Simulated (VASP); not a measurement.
# MoS2 in VASP: notebook

The runs below take MoS2 through single point, relaxation of cell and atoms, with LDA, PBE, r2SCAN.

Everything below comes from runs of VASP 6.6.1. Logs are shortened: lines on timing, memory, paths and dates and some standing lists are left out, and cuts for length are marked.

### 1 The cell of the first run

The cell holds a slab with vacuum, 3 atoms: a = 3.120 Å, b = 3.120 Å, c = 30.573 Å, α = 90.00°, β = 90.00°, γ = 120.00°.

### 2 Single point, LDA

Input file INCAR:

```
SYSTEM = MoS2
ALGO = Normal
DIPOL = 0.5 0.5 0.294
EDIFF = 1E-6
ENCUT = 520
GGA = CA
IDIPOL = 3
ISIF = 2
ISMEAR = -1
LASPH = .TRUE.
LCHARG = .TRUE.
LDIPOL = .TRUE.
LELF = .TRUE.
LREAL = .FALSE.
LVACPOTAV = .TRUE.
LVHAR = .TRUE.
LWAVE = .FALSE.
NBANDS = 20
NELM = 80
PREC = Accurate
SIGMA = 0.02
```

Input file KPOINTS:

```
k-points
0
G
  12 12 1
  0 0 0
```

Input file POSCAR:

```
MoS2
1.0
    3.1198632464      0.0000000000      0.0000000000
   -1.5599316232      2.7018808277      0.0000000000
    0.0000000000      0.0000000000     30.5725179208
Mo S
1 2
Direct
    0.3333333333      0.6666666667      0.2943820337
    0.6666666667      0.3333333333      0.3451820175
    0.6666666667      0.3333333333      0.2435820499
```

Potentials or basis: VASP PAW LDA potentials, release 64 (Mo_sv, S).

Run with:

```bash
$ cat potpaw_LDA.64/Mo_sv/POTCAR potpaw_LDA.64/S/POTCAR > POTCAR
$ mpirun -np 1 vasp_std > vasp.out
```

OUTCAR:

```text
SYSTEM = MoS2
   EDIFF = 1E-6
   ENCUT = 520
   GGA = CA
   ISIF = 2
   ISMEAR = -1
   LASPH = .TRUE.
   LREAL = .FALSE.
   NELM = 80
   PREC = Accurate

 ion  position               nearest neighbor table
   1  0.333  0.667  0.294-   2 2.38   3 2.38   2 2.38   3 2.38   2 2.38   3 2.38
   2  0.667  0.333  0.345-   1 2.38   1 2.38   1 2.38
   3  0.667  0.333  0.244-   1 2.38   1 2.38   1 2.38

  LATTYP: Found a hexagonal cell.
 ALAT       =     3.1198632464
 C/A-ratio  =     9.7993134654

  Lattice vectors:

 A1 = (   3.1198632464,   0.0000000000,   0.0000000000)
 A2 = (  -1.5599316232,   2.7018808277,   0.0000000000)
 A3 = (   0.0000000000,   0.0000000000,  30.5725179208)

Analysis of symmetry for initial positions (statically):
=====================================================================
 Subroutine PRICEL returns:
 Original cell was already a primitive cell.

 Routine SETGRP: Setting up the symmetry group for a
 hexagonal supercell.

 Subroutine GETGRP returns: Found 12 space group operations
 (whereof  6 operations were pure point group operations)
 out of a pool of 24 trial point group operations.

The static configuration has the point symmetry C_3v.
 The point group associated with its full space group is D_3h.

Analysis of symmetry for dynamics (positions and initial velocities):
=====================================================================
 Subroutine PRICEL returns:
 Original cell was already a primitive cell.

 Routine SETGRP: Setting up the symmetry group for a
 hexagonal supercell.

 Subroutine GETGRP returns: Found 12 space group operations
 (whereof  6 operations were pure point group operations)
 out of a pool of 24 trial point group operations.

The dynamic configuration has the point symmetry C_3v.
 The point group associated with its full space group is D_3h.

 Subroutine INISYM returns: Found 12 space group operations
 (whereof  6 operations are pure point group operations),
 and found     1 'primitive' translations

----------------------------------------------------------------------------------------

                                     Primitive cell

  volume of cell :     257.7110

  direct lattice vectors                    reciprocal lattice vectors
     3.119863246  0.000000000  0.000000000     0.320526870  0.185056274  0.000000000
    -1.559931623  2.701880828  0.000000000     0.000000000  0.370112549  0.000000000
     0.000000000  0.000000000 30.572517921     0.000000000  0.000000000  0.032709115

  length of vectors
     3.119863246  3.119863246 30.572517921     0.370112549  0.370112549  0.032709115

  position of ions in fractional coordinates (direct lattice)
     0.333333333  0.666666667  0.294382034
     0.666666667  0.333333333  0.345182018
     0.666666667  0.333333333  0.243582050

  ion indices of the primitive-cell ions
   primitive index   ion index
                 1           1
                 2           2
                 3           3

----------------------------------------------------------------------------------------

 KPOINTS: k-points

Automatic generation of k-mesh.
 Grid dimensions read from file:
 generate k-points for:   12   12    1

 Generating k-lattice:

  Cartesian coordinates                     Fractional coordinates (reciprocal lattice)
     0.026710572  0.015421356  0.000000000     0.083333333 -0.000000000  0.000000000
     0.000000000  0.030842712  0.000000000     0.000000000  0.083333333  0.000000000
     0.000000000  0.000000000  0.032709115     0.000000000  0.000000000  1.000000000

  Length of vectors
     0.030842712  0.030842712  0.032709115

  Shift w.r.t. Gamma in fractional coordinates (k-lattice)
     0.000000000  0.000000000  0.000000000

 Subroutine IBZKPT returns following result:
 ===========================================

 Found     19 irreducible k-points:

 Following reciprocal coordinates:
            Coordinates               Weight
  0.000000  0.000000  0.000000      1.000000
  0.083333 -0.000000  0.000000      6.000000
  0.166667 -0.000000  0.000000      6.000000
  0.250000 -0.000000  0.000000      6.000000
  0.333333 -0.000000  0.000000      6.000000
  0.416667 -0.000000  0.000000      6.000000
[... 11 lines left out ...]
  0.333333  0.250000  0.000000     12.000000
  0.333333  0.333333  0.000000      2.000000
   k-points           NKPTS =     19   k-points in BZ     NKDIM =     19   number of bands    NBANDS=     20
   number of dos      NEDOS =    301   number of ions     NIONS =      3
   total plane-waves  NPLWV = 138240
   dimension x,y,z NGX =    24 NGY =   24 NGZ =  240
   dimension x,y,z NGXF=    48 NGYF=   48 NGZF=  480
   ions per type =               1   2
   NGX,Y,Z   is equivalent  to a cutoff of  12.79, 12.79, 13.05 a.u.
   NGXF,Y,Z  is equivalent  to a cutoff of  25.58, 25.58, 26.10 a.u.
 SYSTEM =  MoS2
   PREC   = accura    normal or accurate (medium, high low for compatibility)
   ISTART =      0    job   : 0-new  1-cont  2-samecut
   ICHARG =      2    charge: 1-file 2-atom 10-const
   ISPIN  =      1    spin polarized calculation?
   LNONCOLLINEAR =      F non collinear calculations
   LSORBIT =      F    spin-orbit coupling
   LASPH  =      T    aspherical Exc in radial PAW
   ENCUT  =  520.0 eV  38.22 Ry    6.18 a.u.   5.80  5.80 56.84*2*pi/ulx,y,z
   NELM   =     80;   NELMIN=  2; NELMDL= -5     # of ELM steps
   EDIFF  = 0.1E-05   stopping-criterion for ELM
   LREAL  =      F    real-space projection
[... 7 lines left out ...]
   TEBEG  =    0.0;   TEEND  =   0.0 temperature during run
   PSTRESS=    0.0 pullay stress
   NELECT =      26.0000    total number of electrons
   NUPDOWN=      -1.0000    fix difference up-down
   EMIN   =  10.00;   EMAX   =-10.00  energy-range for DOS
   EFERMI =   0.00;   METHOD = LEGACY
   ISMEAR =    -1;   SIGMA  =   0.02  broadening in eV -4-tet -1-fermi 0-gaus
   EFERMI_NEDOS =   21; number of points for ismear=-14 and -15
   IALGO  =     38    algorithm
   IMIX   =      4    mixing-type and parameters
     AMIX     =   0.40;   BMIX     =  1.00
     AMIX_MAG =   1.60;   BMIX_MAG =  1.00
  volume/ion in A,a.u.               =      85.90       579.71
  Fermi-wavevector in a.u.,A,eV,Ry     =   0.762117  1.440192  7.902567  0.580822
  Thomas-Fermi vector in A             =   1.861507
   LORBIT       =      0    0 simple, 1 ext, 2 COOP (PROOUT), +10 PAW based schemes
   GGA     = CA    functional components
   LHFCALC =     F    Hartree Fock is set to
   AEXX    =    0.0000 exact exchange contribution
   IVDW    =     0    specifies the selected vdW correction
   LEPSILON=     F    determine dielectric tensor
   LRPA    =     F    only Hartree local field effects (RPA)
 non-spin polarized calculation
  energy-cutoff  :      520.00
  volume of cell :      257.71
 maximum number of plane-waves:      6973
 NGX is ok and might be reduce to    24
   NGX = 11   NGY = 11   NGZ =113

 dipolmoment           0.000000      0.000000     -0.000001 electrons x Angstroem

 number of electron      26.0000000 magnetization

 dipolmoment           0.000000      0.000000      0.000002 electrons x Angstroem

 Free energy of the ion-electron system (eV)
  ---------------------------------------------------
  ext. energy  EPLUGINS =         0.00000000
  ---------------------------------------------------
  free energy    TOTEN  =       -24.36660850 eV

  energy without entropy =      -24.36660850  energy(sigma->0) =      -24.36660850

 E-fermi :  -2.9419     XC(G=0):  -2.6196

 val. band max:       -3.4929972569   @ k =   0.3333   0.3333   0.0000
 cond. band min:      -1.6230351150   @ k =   0.3333   0.3333   0.0000
 fundamental gap:      1.8699621419
 Fermi energy:        -2.9419342968

 k-point     1 :       0.0000    0.0000    0.0000
  band No.  band energies     occupation
      1     -63.8981      2.00000
      2     -38.2950      2.00000
      3     -37.9978      2.00000
      4     -37.9978      2.00000
      5     -17.7325      2.00000
      6     -16.3370      2.00000
[... 12 lines left out ...]
     19       2.2725      0.00000
     20       2.6956      0.00000

 k-point     2 :       0.0833   -0.0000    0.0000
  band No.  band energies     occupation
      1     -63.8947      2.00000
      2     -38.2885      2.00000
      3     -38.0302      2.00000
      4     -38.0051      2.00000
      5     -17.6192      2.00000
      6     -16.2918      2.00000
[... 12 lines left out ...]
     19       2.4130      0.00000
     20       2.8478      0.00000

 k-point     3 :       0.1667   -0.0000    0.0000
  band No.  band energies     occupation
      1     -63.8854      2.00000
      2     -38.2709      2.00000
      3     -38.1181      2.00000
      4     -38.0250      2.00000
      5     -17.2968      2.00000
      6     -16.1632      2.00000
[... 12 lines left out ...]
     19       2.8213      0.00000
     20       3.2775      0.00000

 k-point     4 :       0.2500   -0.0000    0.0000
  band No.  band energies     occupation
      1     -63.8727      2.00000
      2     -38.2468      2.00000
      3     -38.2363      2.00000
      4     -38.0520      2.00000
      5     -16.8177      2.00000
      6     -15.9738      2.00000
[... 12 lines left out ...]
     19       3.4448      0.00000
     20       3.9799      0.00000

 k-point     5 :       0.3333   -0.0000    0.0000
  band No.  band energies     occupation
      1     -63.8600      2.00000
      2     -38.3524      2.00000
      3     -38.2226      2.00000
      4     -38.0789      2.00000
      5     -16.2755      2.00000
      6     -15.7647      2.00000
[... 12 lines left out ...]
     19       4.0517      0.00000
     20       4.5590      0.00000
[... 238 lines left out ...]
      6     -15.4434      2.00000
[... 12 lines left out ...]
     19       5.7462      0.00000
     20       5.8228      0.00000

 k-point    17 :       0.2500    0.2500    0.0000
  band No.  band energies     occupation
      1     -63.8473      2.00000
      2     -38.3805      2.00000
      3     -38.1983      2.00000
      4     -38.1956      2.00000
      5     -15.6644      2.00000
      6     -15.4999      2.00000
[... 12 lines left out ...]
     19       5.0238      0.00000
     20       5.2569      0.00000

 k-point    18 :       0.3333    0.2500    0.0000
  band No.  band energies     occupation
      1     -63.8426      2.00000
      2     -38.3863      2.00000
      3     -38.2425      2.00000
      4     -38.1894      2.00000
      5     -15.4134      2.00000
      6     -15.3899      2.00000
[... 12 lines left out ...]
     19       4.8326      0.00000
     20       5.8347      0.00000

 k-point    19 :       0.3333    0.3333    0.0000
  band No.  band energies     occupation
      1     -63.8409      2.00000
      2     -38.3511      2.00000
      3     -38.2973      2.00000
      4     -38.1862      2.00000
      5     -15.3426      2.00000
      6     -15.3227      2.00000
[... 12 lines left out ...]
     19       4.1215      0.00000
     20       6.1028      0.00000

------------------------ aborting loop because EDIFF is reached ----------------------------------------

  FORCE on cell =-STRESS in cart. coord.  units (eV):
  Direction    XX          YY          ZZ          XY          YZ          ZX
  --------------------------------------------------------------------------------------
  -------------------------------------------------------------------------------------
  Total        0.0439357      0.0439357      0.0105051      0.0000000      0.0000000      0.0000000
  in kB        0.2731463      0.2731463      0.0653098      0.0000000      0.0000000      0.0000000
  external PRESSURE =       0.2038675 kB  Pullay stress =       0.0000000 kB

 VOLUME and BASIS-vectors are now :
 -----------------------------------------------------------------------------
  energy-cutoff  :      520.00
  volume of cell :      257.71
      direct lattice vectors                 reciprocal lattice vectors
     3.119863246  0.000000000  0.000000000     0.320526870  0.185056274  0.000000000
    -1.559931623  2.701880828  0.000000000     0.000000000  0.370112549  0.000000000
     0.000000000  0.000000000 30.572517921     0.000000000  0.000000000  0.032709115

 POSITION                                       TOTAL-FORCE (eV/Angst)
 -----------------------------------------------------------------------------------
     -0.00000      1.80125      9.00000         0.000000      0.000000     -0.000000
      1.55993      0.90063     10.55308        -0.000000     -0.000000      0.011697
      1.55993      0.90063      7.44692        -0.000000     -0.000000     -0.011697
 -----------------------------------------------------------------------------------
    total drift:                                0.000000     -0.000000      0.000093

  FREE ENERGIE OF THE ION-ELECTRON SYSTEM (eV)
  ---------------------------------------------------
  free  energy   TOTEN  =       -24.3666085011 eV

  energy  without entropy=      -24.3666085011  energy(sigma->0) =      -24.36660850

 vacuum level on the upper side and lower side of the slab         2.662         2.662
```

Run time: 2.9 min. Hardware: 1 thread of AMD EPYC 7R43 (Zen 3), shared host; peak memory 0.29 GiB.

What came out:

- Free energy: -24.3666 eV
- Largest force: 0.012 eV/Å
- Band gap on the k mesh: 1.87 eV

Forces in eV/Å, atoms in the order of the input:
```
Mo   0.000  0.000  0.000
S    0.000  0.000  0.012
S    0.000  0.000 -0.012
```

(Continued in part 2 of 2.)
